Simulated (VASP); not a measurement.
Runs of VASP 6.6.1 on Hf. The structure is that of space group Fm-3m (No. 225), or close to it. The cells are those of the table. This isn't the form of Hf at room conditions, which is hcp.

```csv
task,cell,k mesh,gap on the mesh (eV),pressure (GPa)
single point,"a = 3.161 Å, angles 60.0°, 1 atom",8 × 8 × 8,none,-3.9
relaxation of cell and atoms,"relaxed from a = 3.243 Å, angles 122.4, 122.4, 85.8°, 1 atom",8 × 8 × 8,none,0.0
single point,"a = 3.119 Å, angles 119.8, 119.8, 90.3°, 1 atom",8 × 8 × 8,none,-0.3
single point,"a = 3.125 Å, angles 60.0°, 1 atom",21 × 21 × 21,none,-0.4
single point,"a = 3.243 Å, angles 122.4, 122.4, 85.8°, 1 atom",8 × 8 × 8,none,(a)
```

Alike in all rows: level PBEsol; potentials or basis VASP PAW PBE potentials, release 64 (Hf_pv); no spin polarisation; cutoff (eV) 500; smearing gaussian 0.1 eV.

**Question.** Estimate the missing entries.

**Answer.** (a) -6.7.

Caveats: the PAW data sets were made with another functional, which shifts forces and pressure a little; spin-orbit coupling is left out, which moves the levels of the heavy elements; the cell stands under tension (at least some runs).

A k mesh can miss the band edges, and the runs leave out spin-orbit coupling on Hf.

A gap of «none» marks levels without a gap at the run's occupations.

Wall time of the runs: PBEsol single point (4 runs), 3 to 97 s each; PBEsol cell relaxation, 53 s. They ran on one MPI rank of Intel Xeon (Emerald Rapids) or Intel Xeon 8481C. Launch command: `mpirun -np 1 vasp_std > vasp.out`. Each time covers all that its run computed. The hosts were shared, so the times are rough.
